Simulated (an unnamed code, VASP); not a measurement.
## Two plane-wave programs on C

```
CELL_PARAMETERS angstrom
0.03926 1.76598 1.76598
1.76598 0.03926 1.76598
1.76598 1.76598 0.03926
ATOMIC_POSITIONS crystal
C 0.00029 0.00029 0.00029
C 0.24971 0.24971 0.24971
```

Change from the starting cell: epitaxial_111 strain -3.0%.

Alike in both runs: task single point; functional HSE06; k mesh 8 × 8 × 8; no spin polarisation.

|  | VASP | unnamed code |
| --- | --- | --- |
| version | VASP 6.6.1 | unnamed code |
| potentials or method | VASP PAW PBE potentials, release 64 (C) | plane waves, PAW |
| plane-wave cutoff (eV) | 520 | 420 |
| occupations | gaussian, width 0.01 eV | fixed |
| valence electrons in the cell | 8 | 8 |

VASP gave:

* gap on the k mesh at the Fermi level (eV): 5.33
* pressure (GPa): 24.9
* traceless stress, the component that is largest in VASP (GPa): -14.96
* rms of the force components (eV/Å): 0.032

Which values does the unnamed code return?

gap on the k mesh at the Fermi level (eV): 5.34; pressure (GPa): 23.7; traceless stress, the component that is largest in VASP (GPa): -14.87; rms of the force components (eV/Å): 0.024.

Atom by atom the forces differ by 0.007 eV/Å (rms over components). The unnamed code's warnings: stress exchange threshold loose, stress scf threshold loose.

Run times:

- unnamed code: 19 s of wall time on 1 NVIDIA H100 GPU, with 2 threads of an AMD EPYC 7R13 (Zen 3).

Each run was timed once on a shared host, so it is rough. A time includes anything else that the run computed. The unnamed code was a development build. These times show the scale of the cost.
